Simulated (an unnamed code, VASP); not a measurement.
## One calculation of InP, two programs

```
CELL_PARAMETERS angstrom
0.01585 2.95487 2.95487
2.95487 0.01585 2.95487
2.95487 2.95487 0.01585
ATOMIC_POSITIONS crystal
In 0.00049 0.00049 0.00049
P 0.24951 0.24951 0.24951
```

Change from the starting cell: epitaxial_111 strain -0.5%.

Alike in both runs: task single point; functional PBE; k mesh 8 × 8 × 8; occupations fermi-dirac, width 0.02 eV; no spin polarisation.

```csv
,VASP,unnamed code
version,VASP 6.6.1,unnamed code
potentials or method,"VASP PAW PBE potentials, release 64 (In_d, P)","plane waves, PAW"
plane-wave cutoff (eV),520,420
valence electrons in the cell,18,18
```

|  | VASP | unnamed code | unnamed code less VASP |
| --- | --- | --- | --- |
| pressure (GPa) | 2.1 | 2.1 | +0.05 |
| traceless stress, the component that is largest in VASP (GPa) | -0.22 | -0.22 | +0.001 |
